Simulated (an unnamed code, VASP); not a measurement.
## HfB2: VASP beside the unnamed code

```
CELL_PARAMETERS angstrom
1.56586 0.90405 4.14767
-1.56586 0.90405 4.14767
0.00000 -1.80810 4.14767
ATOMIC_POSITIONS crystal
Hf 0.00000 0.00000 0.00000
B 0.81101 0.81101 0.81101
B 0.18899 0.18899 0.18899
```

Alike in both runs: functional PBE; k mesh 9 × 9 × 9; occupations gaussian, width 0.1 eV; no spin polarisation.

The unnamed code relaxed the structure, and its values are those at the end. VASP's run is a single point on that final structure, the one shown.

```csv
,VASP,unnamed code
version,VASP 6.6.1,unnamed code
potentials or method,"VASP PAW PBE potentials, release 64 (Hf_pv, B), cutoff 500 eV","scalar-relativistic, plane waves, PAW"
valence electrons in the cell,16,32
```

The unnamed code gave:

- gap on the k mesh at the Fermi level (eV): none
- pressure (GPa): 0.0
- rms of the force components (eV/Å): 0.001

Which values does VASP return?

gap on the k mesh at the Fermi level (eV): none; pressure (GPa): -0.1; rms of the force components (eV/Å): 0.006.

A gap of «none» marks a metal or a gap that the smearing closes. VASP's potentials hold 16 valence electrons a cell and the unnamed code's 32, so a difference there can come from the potentials and not from the codes.

Neither program's run includes spin-orbit coupling.

Cost of the runs:

- unnamed code: 97 s of wall time on 1 thread (processor not recorded), started by `dft run input.yaml --threads 1 --pin off --max-ram 2560MiB --backend cpu --events-out ev --progress --plain --runs-dir out`.

Each time is that of a single run on a shared host, so it is rough. The unnamed code's time covers its whole relaxation, of 11 steps. The unnamed code was a development build. These times show the scale of the cost.
